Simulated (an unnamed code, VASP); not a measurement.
## Two plane-wave programs on CaH3

INCAR

```
SYSTEM = CaH3
PREC = Accurate
ENCUT = 600
EDIFF = 1E-6
ISMEAR = 0
SIGMA = 0.1
LREAL = .FALSE.
LASPH = .TRUE.
NELM = 80
ALGO = Normal
ISIF = 3
LWAVE = .FALSE.
LCHARG = .FALSE.
GGA = PE
IBRION = 2
NSW = 100
EDIFFG = -0.01
```

The input KPOINTS:

```
Automatic mesh
0
G
  6 6 8
  0 0 0
```

POSCAR

```
CaH3
1.0
    6.2341867200      0.0000000000      0.0000000000
    0.0000000000      6.2341867200      0.0000000000
    0.0000000000      0.0000000000      4.4082357000
Ca H
2 6
Direct
    0.5000000000      0.5000000000      0.0000000000
    0.0000000000      0.0000000000      0.0000000000
    0.7925657900      0.2925657900      0.0000000000
    0.7074342100      0.7925657900      0.0000000000
    0.5000000000      0.5000000000      0.5000000000
    0.2074342100      0.7074342100      0.0000000000
    0.2925657900      0.2074342100      0.0000000000
    0.0000000000      0.0000000000      0.5000000000
```

Input for the unnamed code:

```yaml
crystal:
  lattice:
    - [6.23418672, 0.0, 0.0]
    - [0.0, 6.23418672, 0.0]
    - [0.0, 0.0, 4.4082357]
  atoms:
    - { symbol: Ca, position: [0.5, 0.5, 0.0] }
    - { symbol: Ca, position: [0.0, 0.0, 0.0] }
    - { symbol: H, position: [0.79256579, 0.29256579, 0.0] }
    - { symbol: H, position: [0.70743421, 0.79256579, 0.0] }
    - { symbol: H, position: [0.5, 0.5, 0.5] }
    - { symbol: H, position: [0.20743421, 0.70743421, 0.0] }
    - { symbol: H, position: [0.29256579, 0.20743421, 0.0] }
    - { symbol: H, position: [0.0, 0.0, 0.5] }
basis:
  ecutwfc: 420
kpoints:
  mp_grid: { grid: [6, 6, 8] }
hamiltonian:
  xc: pbe
scf:
  occupations: { method: gaussian, width: 0.1 }
output:
  forces: true
  stress: true
  eigenvalues: true
  write_density: true
  write_potential: true
  elf: true
  volumetric_format: npy
relax:
  adjacent_minimum: "off"
  f_tol: 0.01
  max_steps: 80
  cell: { stress_tol: 0.05 }
```

Alike in both runs: task relaxation of cell and atoms; functional PBE; k mesh 6 × 6 × 8; occupations gaussian, width 0.1 eV; no spin polarisation.

|  | VASP | unnamed code |
| --- | --- | --- |
| version | VASP 6.6.1 | unnamed code |
| potentials or method | VASP PAW PBE potentials, release 64 (Ca_sv, H) | scalar-relativistic, plane waves, PAW |
| plane-wave cutoff (eV) | 600 | 420 |
| valence electrons in the cell | 26 | 26 |

The unnamed code gave:

```
gap on the k mesh at the Fermi level, each at its own relaxed structure (eV)  : none
relaxed volume (Å³/atom)                                                      : 16.91
relaxed length of the cell vector where the two differ most in proportion (Å) : 4.261
```

**Question.** What did VASP give for the same quantities?

**Answer.** gap on the k mesh at the Fermi level, each at its own relaxed structure (eV): none; relaxed volume (Å³/atom): 16.94; relaxed length of the cell vector where the two differ most in proportion (Å): 4.265.

A gap of «none» marks a metal or a gap that the smearing closes.

Noted on VASP's run: the volume moved by over 15 %.

Cost of the runs:

|  | unnamed code | VASP |
| --- | --- | --- |
| wall time | 181 s | not given |
| run on | 1 thread | 1 core |
| processor | Arm Neoverse V1 | virtual AMD Turin |
| launch command | `dft run input.yaml --threads 1 --pin off --max-ram 2048MiB --backend cpu --events-out ev --progress --plain --runs-dir out` | `mpirun -np 1 vasp_std > vasp.out` |

Each run was timed once on a host shared with other jobs, which can slow it. The unnamed code's time covers its whole relaxation, of 15 steps. The unnamed code was a development build. These times show the scale of the cost.
